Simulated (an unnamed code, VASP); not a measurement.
**Two plane-wave programs on FeCuSO**

Contents of INCAR:

```
ALGO = Normal
EDIFF = 1E-7
ENCUT = 520
GGA = PE
ISIF = 2
ISMEAR = -1
ISPIN = 2
LASPH = T
LCHARG = F
LDAU = T
LDAUJ = 0 0 0 0
LDAUL = 2 -1 2 -1
LDAUPRINT = 1
LDAUTYPE = 2
LDAUU = 3.95 0 6.2 0
LMAXMIX = 4
LORBIT = 11
LREAL = F
LWAVE = F
MAGMOM = 1 -1 0 0 4 -4 0 0
NBANDS = 45
NELM = 150
PREC = Accurate
SIGMA = 0.1
```

KPOINTS

```
k-points
0
Gamma
  6 6 3
```

Contents of POSCAR:

```
FeCuSO
1.0
    3.8043362300      0.0000000000      0.0000000000
    0.0000000000      3.8043362300      0.0000000000
    0.0000000000      0.0000000000      8.6052713800
Cu S Fe O
2 2 2 2
Direct
    0.7500000000      0.2500000000      0.5000000000
    0.2500000000      0.7500000000      0.5000000000
    0.2500000000      0.2500000000      0.3442000000
    0.7500000000      0.7500000000      0.6558000000
    0.2500000000      0.7500000000      0.0000000000
    0.7500000000      0.2500000000      0.0000000000
    0.2500000000      0.2500000000      0.9256000000
    0.7500000000      0.7500000000      0.0744000000
```

Input for the unnamed code:

```yaml
crystal:
  lattice:
    - [3.80433623, 0.0, 0.0]
    - [0.0, 3.80433623, 0.0]
    - [0.0, 0.0, 8.60527138]
  atoms:
    - { symbol: Cu, position: [0.75, 0.25, 0.5], spin: 1.0 }
    - { symbol: Cu, position: [0.25, 0.75, 0.5], spin: -1.0 }
    - { symbol: S, position: [0.25, 0.25, 0.3442] }
    - { symbol: S, position: [0.75, 0.75, 0.6558] }
    - { symbol: Fe, position: [0.25, 0.75, 0.0], spin: 4.0 }
    - { symbol: Fe, position: [0.75, 0.25, 0.0], spin: -4.0 }
    - { symbol: O, position: [0.25, 0.25, 0.9256] }
    - { symbol: O, position: [0.75, 0.75, 0.0744] }
kpoints:
  mp_grid: { grid: [6, 6, 3], shift: [0, 0, 0] }
  band_path:
    path:
      - [0.0, 0.0, 0.0]
      - [0.0, 0.5, 0.0]
      - [0.5, 0.5, 0.0]
      - [0.0, 0.0, 0.0]
      - [0.0, 0.0, 0.5]
      - [0.0, 0.5, 0.5]
      - [0.5, 0.5, 0.5]
      - [0.0, 0.0, 0.5]
      - [0.0, 0.5, 0.0]
      - [0.0, 0.5, 0.5]
      - [0.5, 0.5, 0.0]
    npoints: 6
magnetization:
  spin_polarized: true
scf:
  occupations: { method: fermi_dirac }
  lower_state_search: "off"
  max_iter: 200
hamiltonian:
  pseudopotentials: { kind: paw }
  xc: pbe
  hubbard:
    projectors: all-electron-ortho-atomic
    sites:
      - { species: Cu, l: d, u_eff: 3.95 }
      - { species: Fe, l: d, u_eff: 6.2 }
basis:
  ecutwfc: 420
  fft_grid_basis: typed
output:
  forces: true
  stress: true
  eigenvalues: true
  bader: true
  populations: true
  elf: true
  write_potential: true
  volumetric_format: npy
  dos:
    e_range: [-12, 8]
    de: 0.05
    projected: { site_lists: { Cu: [Cu], Fe: [Fe], O: [O], S: [S] } }
checkpoint:
  read: saved_state
```

Alike in both runs: task single point; functional PBE; k mesh 6 × 6 × 3; collinear spin; Hubbard terms Cu d U = 3.95 eV, Fe d U = 6.2 eV.

|  | VASP | unnamed code |
| --- | --- | --- |
| version | VASP 6.6.1 | unnamed code |
| potentials or method | VASP PAW PBE potentials, release 64 (Cu, S, Fe, O) | PAW plane waves |
| plane-wave cutoff (eV) | 520 | 420 |
| occupations | fermi-dirac, width 0.1 eV | fermi-dirac |
| valence electrons in the cell | 62 | 94 |

```tsv
	VASP	unnamed code	unnamed code less VASP
pressure (GPa)	3.0	5.5	+2.44
traceless stress, the component that is largest in VASP (GPa)	-3.40	-5.27	-1.873
rms of the force components (eV/Å)	0.112	0.057	-0.0544
net moment per atom (μB)	0.00	0.00	0.000
size of the moment on the site where the two differ most (μB)	3.80	3.34	-0.461
```

Site moments also hang on the region over which each program counts them. The programs project onto different local orbitals, so the same U acts differently, and such runs can settle in different states. Atom by atom the forces differ by 0.087 eV/Å (rms over components). VASP's potentials hold 62 valence electrons a cell and the unnamed code's 94, so a difference there can come from the potentials and not from the codes. The unnamed code's warnings: filled band counts differ across k points.
